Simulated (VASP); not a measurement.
AcP: single point with PBEsol

Crystal: AcP.

```
Ac P
1.0
     0.00000    3.09078    3.09078
     3.09078    0.00000    3.09078
     3.09078    3.09078    0.00000
Ac P
1 1
Direct
  0.50000 0.50000 0.50000
  0.00000 0.00000 0.00000
```

```
Program             : VASP 6.6.1
Task                : single point
Functional          : PBEsol
Potentials or basis : VASP PAW PBE potentials, release 64 (Ac, P)
Cutoff              : 500 eV
k mesh              : 8 × 8 × 8
Occupations         : gaussian, width 0.05 eV
Spin                : no spin polarisation
```

* Pressure: 1.5 GPa
* Band gap on the k mesh: zero (bands 8 and 9 overlap by 0.06 eV)

Levels at points of the mesh, in eV from the Fermi level:
```tsv
k point	band 4	band 5	band 6	band 7	band 8	band 9	band 10	band 11	band 12	band 13
(0.00, 0.00, 0.00)	-13.61	-9.25	0.02	0.02	0.02	1.95	1.95	1.95	3.09	3.09
(0.50, 0.00, 0.00)	-13.68	-7.42	-3.29	-1.66	-1.66	3.47	5.02	5.02	5.06	5.25
(0.50, 0.50, 0.00)	-13.89	-8.80	-0.52	-0.10	-0.04	-0.04	4.54	4.94	5.73	5.94
```

Wall time 17 s on 1 thread of Intel(R) Xeon(R) Platinum 8488C (Sapphire Rapids) (shared host), peak memory 0.19 GiB.

Caveat: the PAW data sets were made with another functional, which shifts forces and pressure a little; spin-orbit coupling is left out, which moves the levels of the heavy elements.
